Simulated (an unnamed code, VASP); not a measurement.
One calculation of CdSe, two programs

```
CELL_PARAMETERS angstrom
4.29850 0.03224 0.00000
-2.12133 3.70649 0.00000
0.00000 0.00000 7.01520
ATOMIC_POSITIONS crystal
Cd 0.66667 0.33333 0.00000
Cd 0.33333 0.66667 0.50000
Se 0.66667 0.33333 0.37500
Se 0.33333 0.66667 0.87500
```

Change from the starting cell: strain +0.0150 x Voigt [0, 0, 0, 0, 0, 1], atoms carried along.

Alike in both runs: task single point; functional r2SCAN; k mesh 6 × 6 × 4; occupations gaussian, width 0.05 eV; no spin polarisation.

|  | VASP | unnamed code |
| --- | --- | --- |
| version | VASP 6.6.1 | unnamed code |
| potentials or method | VASP PAW PBE potentials, release 64 (Cd, Se) | scalar-relativistic, plane waves, PAW |
| plane-wave cutoff (eV) | 520 | 500 |
| valence electrons in the cell | 36 | 72 |

The unnamed code gave:

- gap on the k mesh at the Fermi level (eV): 1.14
- least direct gap on the mesh (eV): 1.14
- pressure (GPa): 1.6
- traceless stress, the component that is largest in VASP (GPa): -0.54
- rms of the force components (eV/Å): 0.056

Q: Which values does VASP return?

A: gap on the k mesh at the Fermi level (eV): 1.13; least direct gap on the mesh (eV): 1.13; pressure (GPa): 1.8; traceless stress, the component that is largest in VASP (GPa): -0.55; rms of the force components (eV/Å): 0.058.

VASP's potentials were made for PBE, not for r2SCAN. Atom by atom the forces differ by 0.002 eV/Å (rms over components). VASP's potentials hold 36 valence electrons a cell and the unnamed code's 72, so a difference there can come from the potentials and not from the codes.

How long it took:

- unnamed code: 66 s of wall time on 1 thread of an Arm Neoverse V1, started by `dft run input.yaml --threads 1 --pin off --max-ram 2560MiB --backend cpu --events-out ev --progress --plain --runs-dir out`.

Each run was timed once on a shared host, so it is rough. A run may also have computed things that aren't shown. The unnamed code was a development build.
